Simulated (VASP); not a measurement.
The system is LiPr3N2.

```
Li Pr N
1.0
     3.73876    0.00000    0.00000
    -1.86938    3.23786    0.00000
     0.00000    0.00000    9.15163
Li Pr N
1 3 2
Direct
  0.00000 0.00000 0.00000
  0.33333 0.66667 0.16590
  0.66667 0.33333 0.83410
  0.00000 0.00000 0.50000
  0.33333 0.66667 0.65599
  0.66667 0.33333 0.34401
```

The cell was generated, and may not be a known phase.

```yaml
Program: VASP 6.6.1
Task: relaxation of cell and atoms
Functional: PBE
Potentials_or_basis: VASP PAW PBE potentials, release 64 (Li_sv, Pr_3, N), 4f in core
Cutoff: 750 eV
k_mesh: 5 × 5 × 2
Occupations: gaussian, width 0.2 eV
Spin: no spin polarisation
```

At the start: pressure 5.1 GPa; volume 18.46 Å³/atom.

Q: How do energy, volume and symmetry change on relaxing?

A: Over 17 steps the energy falls by 576.9 meV/atom and the volume is 23.84 Å³/atom (+29.1 %); space group P-3m1 (No. 164, to 0.1 Å) before and after.

The path:
```
step  energy change (eV)  largest force (eV/Å)  pressure (GPa)  volume (Å³)
   1              0.0000                4.5972            5.12       110.79
   2             -1.9229                2.6029           -0.49       120.48
   3             -2.5398                1.4475           -3.22       127.74
   4             -2.5490                0.8067           -4.80       143.01
   5             -2.6997                0.6053           -4.56       136.40
   6             -2.7102                0.6218           -4.27       133.71
   7             -2.8978                0.9457            4.34       122.04
   8             -2.9372                0.7954            1.52       125.28
   9             -3.0632                0.6115            0.96       126.39
  10             -3.1545                0.5471            0.42       127.94
  11             -3.1595                0.6618            0.32       128.30
  12             -3.2759                0.5969            0.06       130.79
  13             -3.3627                0.4911           -0.17       134.63
  14             -3.3655                0.4649           -0.19       135.51
  15             -3.4353                0.2385            1.39       136.37
  16             -3.4372                0.1861            1.71       136.53
  17             -3.4614                0.0274           -0.47       143.04
```

Final structure:
```yaml
crystal:
  lattice:
    - [3.67632, 0.00000, 0.00000]
    - [-1.83816, 3.18378, 0.00000]
    - [0.00000, 0.00000, 12.22094]
  atoms:
    - { symbol: Li, position: [0.00000, 0.00000, 0.00000] }
    - { symbol: Pr, position: [0.33333, 0.66667, 0.26628] }
    - { symbol: Pr, position: [0.66667, 0.33333, 0.73372] }
    - { symbol: Pr, position: [0.00000, 0.00000, 0.50000] }
    - { symbol: N, position: [0.33333, 0.66667, 0.63233] }
    - { symbol: N, position: [0.66667, 0.33333, 0.36767] }
```

Caveat: the k points lie up to 0.39 Å⁻¹ apart in the final cell; the volume moved by over 15 % at a fixed basis, so the end points are rough; the run has no spin polarisation.

Timing: the PBE cell relaxation behind this (6 atoms in its input) took 15 min of wall time on one MPI rank of Intel Xeon Platinum 8488C (Sapphire Rapids). The command was `mpirun -np 1 vasp_std > vasp.out`. The host was shared with other jobs.
